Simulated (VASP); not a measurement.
# PbS (Immm) in VASP: notebook

The runs below take PbS through single point, with PBE.

Program: VASP 6.6.1. These are calculated values, not measurements. Logs are shortened: lines on timing, memory, paths and dates and some standing lists are left out, and cuts for length are marked.

### Step 1. The cell of the first run

Symmetry: Immm, No. 71, orthorhombic system. The conventional cell has a = 4.218 Å, b = 4.291 Å, c = 6.069 Å, α = 90.00°, β = 90.00°, γ = 90.00°. Within 4.0 Å of Pb (site symmetry mmm) lie 6 S at 3.01 to 3.03 Å. S (site symmetry mmm) has 6 Pb at 3.01 to 3.03 Å within 4.0 Å.

### Step 2. Single point, PBE

INCAR reads:

```
SYSTEM = PbS
PREC = Accurate
ENCUT = 500
EDIFF = 1E-6
ISMEAR = 0
SIGMA = 0.01
LREAL = .False.
LASPH = .True.
NELM = 120
ALGO = Normal
ISIF = 2
LWAVE = .False.
LCHARG = .False.
GGA = PE
NBANDS = 17
GGA_COMPAT = .False.
```

KPOINTS reads:

```
regular mesh
0
Gamma
  8 8 8
  0 0 0
```

POSCAR reads:

```
PbS
1.0
   -0.0260495192      3.0084722725      3.0345217917
    3.0084722725     -0.0260495192      3.0345217917
    2.9824227533      2.9824227533      0.0000000000
Pb S
1 1
Direct
    0.0000000000      0.0000000000      0.0000000000
    0.5000000000      0.5000000000      0.5000000000
```

Potentials or basis: VASP PAW PBE potentials, release 64 (Pb_d, S).

Launch:

```bash
> cat potpaw_PBE.64/Pb_d/POTCAR potpaw_PBE.64/S/POTCAR > POTCAR
> mpirun -np 1 vasp_std > vasp.out
```

OUTCAR:

```text
SYSTEM = PbS
   PREC = Accurate
   ENCUT = 500
   EDIFF = 1E-6
   ISMEAR = 0
   LREAL = .False.
   LASPH = .True.
   NELM = 120
   ISIF = 2
   GGA = PE

 ion  position               nearest neighbor table
   1  0.000  0.000  0.000-   2 3.01   2 3.01   2 3.01   2 3.01   2 3.03   2 3.03
   2  0.500  0.500  0.500-   1 3.01   1 3.01   1 3.01   1 3.01   1 3.03   1 3.03

  LATTYP: Found a body centered orthorhombic cell.
 ALAT       =     4.2177827064
 B/A-ratio  =     1.0174686967
 C/A-ratio  =     1.4389180301

  Lattice vectors:

 A1 = (   0.0260495192,  -3.0084722725,  -3.0345217917)
 A2 = (  -0.0260495192,   3.0084722725,  -3.0345217917)
 A3 = (   3.0084722725,  -0.0260495192,   3.0345217917)

Analysis of symmetry for initial positions (statically):
=====================================================================
 Subroutine PRICEL returns:
 Original cell was already a primitive cell.

 Routine SETGRP: Setting up the symmetry group for a
 body centered orthorhombic supercell.

 Subroutine GETGRP returns: Found  8 space group operations
 (whereof  8 operations were pure point group operations)
 out of a pool of  8 trial point group operations.

The static configuration has the point symmetry D_2h.

Analysis of symmetry for dynamics (positions and initial velocities):
=====================================================================
 Subroutine PRICEL returns:
 Original cell was already a primitive cell.

 Routine SETGRP: Setting up the symmetry group for a
 body centered orthorhombic supercell.

 Subroutine GETGRP returns: Found  8 space group operations
 (whereof  8 operations were pure point group operations)
 out of a pool of  8 trial point group operations.

The dynamic configuration has the point symmetry D_2h.

 Subroutine INISYM returns: Found  8 space group operations
 (whereof  8 operations are pure point group operations),
 and found     1 'primitive' translations

----------------------------------------------------------------------------------------

                                     Primitive cell

  volume of cell :      54.9262

  direct lattice vectors                    reciprocal lattice vectors
    -0.026049519  3.008472273  3.034521792    -0.164770608  0.164770608  0.164770608
     3.008472273 -0.026049519  3.034521792     0.164770608 -0.164770608  0.164770608
     2.982422753  2.982422753  0.000000000     0.167648936  0.167648936 -0.164770608

  length of vectors
     4.273161183  4.273161183  4.217782706     0.285391064  0.285391064  0.288724236

  position of ions in fractional coordinates (direct lattice)
     0.000000000  0.000000000  0.000000000
     0.500000000  0.500000000  0.500000000

  ion indices of the primitive-cell ions
   primitive index   ion index
                 1           1
                 2           2

----------------------------------------------------------------------------------------

 KPOINTS: regular mesh

Automatic generation of k-mesh.
 Grid dimensions read from file:
 generate k-points for:    8    8    8

 Generating k-lattice:

  Cartesian coordinates                     Fractional coordinates (reciprocal lattice)
    -0.020596326  0.020596326  0.020596326     0.125000000  0.000000000  0.000000000
     0.020596326 -0.020596326  0.020596326     0.000000000  0.125000000  0.000000000
     0.020956117  0.020956117 -0.020596326     0.000000000  0.000000000  0.125000000

  Length of vectors
     0.035673883  0.035673883  0.036090529

  Shift w.r.t. Gamma in fractional coordinates (k-lattice)
     0.000000000  0.000000000  0.000000000

 Subroutine IBZKPT returns following result:
 ===========================================

 Found     95 irreducible k-points:

 Following reciprocal coordinates:
            Coordinates               Weight
  0.000000  0.000000  0.000000      1.000000
  0.125000  0.000000  0.000000      4.000000
  0.250000  0.000000  0.000000      4.000000
  0.375000 -0.000000  0.000000      4.000000
  0.500000  0.000000  0.000000      2.000000
  0.125000  0.125000  0.000000      2.000000
[... 16 lines left out ...]
  0.125000 -0.000000  0.125000      4.000000
  0.250000  0.000000  0.125000      8.000000
 [... further k-points ...]
   k-points           NKPTS =     95   k-points in BZ     NKDIM =     95   number of bands    NBANDS=     17
   number of dos      NEDOS =    301   number of ions     NIONS =      2
   total plane-waves  NPLWV =  32768
   dimension x,y,z NGX =    32 NGY =   32 NGZ =   32
   dimension x,y,z NGXF=    64 NGYF=   64 NGZF=   64
   ions per type =               1   1
   NGX,Y,Z   is equivalent  to a cutoff of  12.45, 12.45, 12.61 a.u.
   NGXF,Y,Z  is equivalent  to a cutoff of  24.90, 24.90, 25.23 a.u.
 SYSTEM =  PbS
   PREC   = accura    normal or accurate (medium, high low for compatibility)
   ISTART =      0    job   : 0-new  1-cont  2-samecut
   ICHARG =      2    charge: 1-file 2-atom 10-const
   ISPIN  =      1    spin polarized calculation?
   LNONCOLLINEAR =      F non collinear calculations
   LSORBIT =      F    spin-orbit coupling
   LASPH  =      T    aspherical Exc in radial PAW
   ENCUT  =  500.0 eV  36.75 Ry    6.06 a.u.   7.79  7.79  7.69*2*pi/ulx,y,z
   NELM   =    120;   NELMIN=  2; NELMDL= -5     # of ELM steps
   EDIFF  = 0.1E-05   stopping-criterion for ELM
   LREAL  =      F    real-space projection
   EDIFFG = 0.1E-04   stopping-criterion for IOM
   NSW    =      0    number of steps for IOM
   IBRION =     -1    ionic relax: 0-MD 1-quasi-New 2-CG
   NFREE  =      0    steps in history (QN), initial steepest desc. (CG)
   ISIF   =      2    stress and relaxation
   ISYM   =      2    0-nonsym 1-usesym 2-fastsym
   POTIM  = 0.5000    time-step for ionic-motion
   TEBEG  =    0.0;   TEEND  =   0.0 temperature during run
   PSTRESS=    0.0 pullay stress
   NELECT =      20.0000    total number of electrons
   NUPDOWN=      -1.0000    fix difference up-down
   EMIN   =  10.00;   EMAX   =-10.00  energy-range for DOS
   EFERMI =   0.00;   METHOD = LEGACY
   ISMEAR =     0;   SIGMA  =   0.01  broadening in eV -4-tet -1-fermi 0-gaus
   EFERMI_NEDOS =   21; number of points for ismear=-14 and -15
   IALGO  =     38    algorithm
   IMIX   =      4    mixing-type and parameters
     AMIX     =   0.40;   BMIX     =  1.00
     AMIX_MAG =   1.60;   BMIX_MAG =  1.00
  volume/ion in A,a.u.               =      27.46       185.33
  Fermi-wavevector in a.u.,A,eV,Ry     =   1.169028  2.209143 18.594083  1.366627
  Thomas-Fermi vector in A             =   2.305507
   LORBIT       =      0    0 simple, 1 ext, 2 COOP (PROOUT), +10 PAW based schemes
   GGA     = PE    functional components
   LHFCALC =     F    Hartree Fock is set to
   AEXX    =    0.0000 exact exchange contribution
   IVDW    =     0    specifies the selected vdW correction
   LEPSILON=     F    determine dielectric tensor
   LRPA    =     F    only Hartree local field effects (RPA)
 non-spin polarized calculation
 Gauss-broadening in eV      SIGMA  =   0.01
  energy-cutoff  :      500.00
  volume of cell :       54.93
 maximum number of plane-waves:      1405
   NGX = 15   NGY = 15   NGZ = 15

 number of electron      20.0000004 magnetization

 Free energy of the ion-electron system (eV)
  ---------------------------------------------------
  ext. energy  EPLUGINS =         0.00000000
  ---------------------------------------------------
  free energy    TOTEN  =        -8.76654306 eV

  energy without entropy =       -8.76654306  energy(sigma->0) =       -8.76654306

 E-fermi :   5.2515     XC(G=0):  -9.4426

 val. band max:        5.1459309724   @ k =   0.5000   0.0000   0.0000
 cond. band min:       5.6085629364   @ k =  -0.0000  -0.0000   0.5000
 fundamental gap:      0.4626319641
 Fermi energy:         5.2515440107

 k-point     1 :       0.0000    0.0000    0.0000
  band No.  band energies     occupation
      1     -11.5903      2.00000
      2     -11.5882      2.00000
      3     -11.5880      2.00000
      4     -11.5723      2.00000
      5     -11.5672      2.00000
      6      -7.9846      2.00000
[... 9 lines left out ...]
     16      12.1499      0.00000
     17      13.9682      0.00000

 k-point     2 :       0.1250    0.0000    0.0000
  band No.  band energies     occupation
      1     -11.5885      2.00000
      2     -11.5873      2.00000
      3     -11.5865      2.00000
      4     -11.5708      2.00000
      5     -11.5684      2.00000
      6      -7.8635      2.00000
[... 9 lines left out ...]
     16      12.4886      0.00000
     17      14.9836      0.00000

 k-point     3 :       0.2500    0.0000    0.0000
  band No.  band energies     occupation
      1     -11.5934      2.00000
      2     -11.5872      2.00000
      3     -11.5848      2.00000
      4     -11.5640      2.00000
      5     -11.5615      2.00000
      6      -7.5292      2.00000
[... 9 lines left out ...]
     16      13.3019      0.00000
     17      16.7708      0.00000

 k-point     4 :       0.3750   -0.0000    0.0000
  band No.  band energies     occupation
      1     -11.6006      2.00000
      2     -11.5931      2.00000
      3     -11.5835      2.00000
      4     -11.5536      2.00000
      5     -11.5498      2.00000
      6      -7.1017      2.00000
[... 9 lines left out ...]
     16      14.4824      0.00000
     17      16.6917      0.00000
[... 343 lines left out ...]
      1     -11.5896      2.00000
      2     -11.5849      2.00000
      3     -11.5830      2.00000
      4     -11.5749      2.00000
      5     -11.5688      2.00000
      6      -7.8611      2.00000
[... 9 lines left out ...]
     16      12.4036      0.00000
     17      14.9571      0.00000

 k-point    23 :       0.1250   -0.0000    0.1250
  band No.  band energies     occupation
      1     -11.5923      2.00000
      2     -11.5825      2.00000
      3     -11.5821      2.00000
      4     -11.5763      2.00000
      5     -11.5676      2.00000
      6      -7.8189      2.00000
[... 9 lines left out ...]
     16      13.0752      0.00000
     17      14.3265      0.00000

 k-point    24 :       0.2500    0.0000    0.1250
  band No.  band energies     occupation
      1     -11.5936      2.00000
      2     -11.5904      2.00000
      3     -11.5807      2.00000
      4     -11.5720      2.00000
      5     -11.5590      2.00000
      6      -7.5516      2.00000
[... 9 lines left out ...]
     16      13.8763      0.00000
     17      15.5312      0.00000

 [... further k-points ...]

------------------------ aborting loop because EDIFF is reached ----------------------------------------

  FORCE on cell =-STRESS in cart. coord.  units (eV):
  Direction    XX          YY          ZZ          XY          YZ          ZX
  --------------------------------------------------------------------------------------
  -------------------------------------------------------------------------------------
  Total       -0.1452774     -0.1452774     -0.4428103      0.1212924     -0.0000000      0.0000000
  in kB       -4.2376868     -4.2376868    -12.9166114      3.5380539     -0.0000000      0.0000000
  external PRESSURE =      -7.1306617 kB  Pullay stress =       0.0000000 kB

 VOLUME and BASIS-vectors are now :
 -----------------------------------------------------------------------------
  energy-cutoff  :      500.00
  volume of cell :       54.93
      direct lattice vectors                 reciprocal lattice vectors
    -0.026049519  3.008472273  3.034521792    -0.164770608  0.164770608  0.164770608
     3.008472273 -0.026049519  3.034521792     0.164770608 -0.164770608  0.164770608
     2.982422753  2.982422753  0.000000000     0.167648936  0.167648936 -0.164770608

 POSITION                                       TOTAL-FORCE (eV/Angst)
 -----------------------------------------------------------------------------------
      0.00000      0.00000      0.00000         0.000000      0.000000     -0.000000
      2.98242      2.98242      3.03452        -0.000000     -0.000000      0.000000
 -----------------------------------------------------------------------------------
    total drift:                                0.000000     -0.000000     -0.000000

  FREE ENERGIE OF THE ION-ELECTRON SYSTEM (eV)
  ---------------------------------------------------
  free  energy   TOTEN  =        -8.7665430581 eV

  energy  without entropy=       -8.7665430581  energy(sigma->0) =       -8.76654306
```

Run time: 45 s. Hardware: 1 thread of Intel Xeon 8481C, shared host; peak memory 0.23 GiB.

What came out:

* Free energy: -8.7665 eV
* Pressure: -0.7 GPa
* Band gap on the k mesh: 0.46 eV (least direct gap 0.53 eV)

Caveat: spin-orbit coupling is left out, which moves the levels of the heavy elements.

### Step 3. Single point, PBE

INCAR reads:

```
PREC = Accurate
ENCUT = 500
EDIFF = 1E-6
ISMEAR = 0
SIGMA = 0.01
LREAL = False
LASPH = True
NELM = 120
ALGO = Normal
ISIF = 2
LWAVE = False
LCHARG = False
GGA = PE
NBANDS = 17
GGA_COMPAT = False
```

KPOINTS reads:

```
Automatic mesh
0
Gamma
  8 8 8
```

POSCAR is that of step 2.

Potentials or basis: VASP PAW PBE potentials, release 64 (Pb_d, S).

Launch:

```bash
> cat potpaw_PBE.64/Pb_d/POTCAR potpaw_PBE.64/S/POTCAR > POTCAR
> mpirun -np 1 vasp_std > vasp.out
```

Wall time 59 s (1 thread of Intel Xeon 8481C, shared host); peak memory 0.23 GiB.

The run converged. Its results:

```
Free energy            : -8.7665 eV
Pressure               : -0.7 GPa
Band gap on the k mesh : 0.46 eV (least direct gap 0.53 eV)
```

Stress tensor (GPa, compression positive):
```
-0.42  0.35  0.00
 0.35 -0.42  0.00
 0.00  0.00 -1.29
```

Levels at points of the mesh, in eV from the valence-band top:
```
           k point  band 7  band 8  band 9  band 10  band 11  band 12  band 13  band 14
(0.00, 0.00, 0.00)   -6.11   -1.99   -1.87    -1.86     4.95     5.13     5.15     6.78
(0.50, 0.00, 0.00)   -8.58   -1.56   -1.51     0.00     0.54     2.09     2.18     8.61
(0.50, 0.50, 0.00)   -7.09   -4.74   -3.16    -3.01     4.13     5.35     5.53     5.55
(0.00, 0.00, 0.50)   -8.52   -1.58   -1.56    -0.07     0.46     2.04     2.04     8.62
(0.50, 0.00, 0.50)   -7.13   -4.75   -3.14    -3.06     4.09     5.39     5.40     5.63
```

Caveat: spin-orbit coupling is left out, which moves the levels of the heavy elements. A k mesh can miss the band edges.
